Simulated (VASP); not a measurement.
A run of VASP 6.6.1 is set up as follows.

The input INCAR:

```
SYSTEM = Zn
PREC     = Accurate       ! precision mode
ENCUT    = 400            ! plane-wave cutoff, eV
EDIFF    = 1E-6           ! SCF threshold, eV
ISMEAR   = -1             ! smearing method
SIGMA    = 0.03           ! smearing width, eV
LREAL    = .FALSE.        ! projectors in reciprocal space
LASPH    = .TRUE.         ! aspherical terms in the spheres
NELM     = 120            ! most SCF steps
ALGO     = Normal         ! electronic algorithm
ISIF     = 2              ! what is computed and relaxed
LWAVE    = .FALSE.        ! write WAVECAR
LCHARG   = .TRUE.         ! write CHGCAR
LDIPOL   = .TRUE.       
IDIPOL   = 3            
DIPOL    = 0.5 0.5 0.462
GGA      = PE             ! functional
LELF     = .TRUE.         ! ELF
LVHAR    = .TRUE.       
LVACPOTAV= .TRUE.       
NBANDS   = 12             ! bands
GGA_COMPAT= .FALSE.      
NELMDL   = -8
```

Contents of KPOINTS:

```
Automatic mesh
0
G
  15 15 1
  0 0 0
```

File POSCAR:

```
Zn
1.0
    2.5548326684      0.0000000000      0.0000000000
   -1.2774163342      2.2125499932      0.0000000000
    0.0000000000      0.0000000000     23.8000000000
Zn
1
Direct
    0.0000000000      0.0000000000      0.4621848739
```

Potentials or basis: VASP PAW PBE potentials, release 64 (Zn).

Run with:

```console
$ cat potpaw_PBE.64/Zn/POTCAR > POTCAR
$ mpirun -np 1 vasp_std > vasp.out
```

(1) What does it give for the band gap on the k mesh?

Answers

(1) zero (bands 6 and 7 overlap by 4.00 eV).

The PBE single point behind this took 56 s on one MPI rank of Intel Xeon (Emerald Rapids). The host was shared with other jobs, which can slow a run.
